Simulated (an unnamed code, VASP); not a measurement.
# Two plane-wave programs on Bi2Se3

```xyz
5
Lattice="1.9619 1.1327 9.7784 -1.9619 1.1327 9.7784 0.0000 -2.2654 9.7784" Properties=species:S:1:pos:R:3 pbc="T T T"
Bi    0.0000    0.0000   11.7417
Bi    0.0000    0.0000   17.5935
Se    0.0000    0.0000    0.0000
Se    0.0000    0.0000    6.2085
Se    0.0000    0.0000   23.1267
```

Change from the starting cell: strain -0.050 along x and y, +0.025 along z, atoms carried along.

Alike in both runs: task single point; functional PBEsol; k mesh 12 × 12 × 12; occupations gaussian, width 0.03 eV; no spin polarisation.

```csv
,VASP,unnamed code
version,VASP 6.6.1,unnamed code
potentials or method,"VASP PAW PBE potentials, release 64 (Bi_d, Se)","scalar-relativistic, plane waves, PAW"
plane-wave cutoff (eV),500,420
valence electrons in the cell,48,78
```

VASP gave:

- gap on the k mesh at the Fermi level (eV): 0.30
- least direct gap on the mesh (eV): 0.30
- pressure (GPa): 5.9
- traceless stress, the component that is largest in VASP (GPa): -2.29
- rms of the force components (eV/Å): 0.218

**Question.** What did the unnamed code give for the same quantities?

**Answer.** gap on the k mesh at the Fermi level (eV): 0.30; least direct gap on the mesh (eV): 0.30; pressure (GPa): 5.8; traceless stress, the component that is largest in VASP (GPa): -2.30; rms of the force components (eV/Å): 0.208.

VASP's potentials were made for PBE, not for PBEsol. Atom by atom the forces differ by 0.010 eV/Å (rms over components). VASP's potentials hold 48 valence electrons a cell and the unnamed code's 78, so a difference there can come from the potentials and not from the codes.

Neither program's run includes spin-orbit coupling.

Cost of the runs:

- unnamed code: 30 s of wall time on 2 threads of an Intel Xeon Platinum 8259CL (Skylake/Cascade Lake), started by `dft run input.yaml --threads 2 --pin off --max-ram 5120MiB --backend cpu --events-out ev --progress --plain --runs-dir out`.

Each time is that of a single run on a host shared with other jobs, which can slow it. A run may also have computed things that aren't shown. The unnamed code was a development build. These times show the scale of the cost.
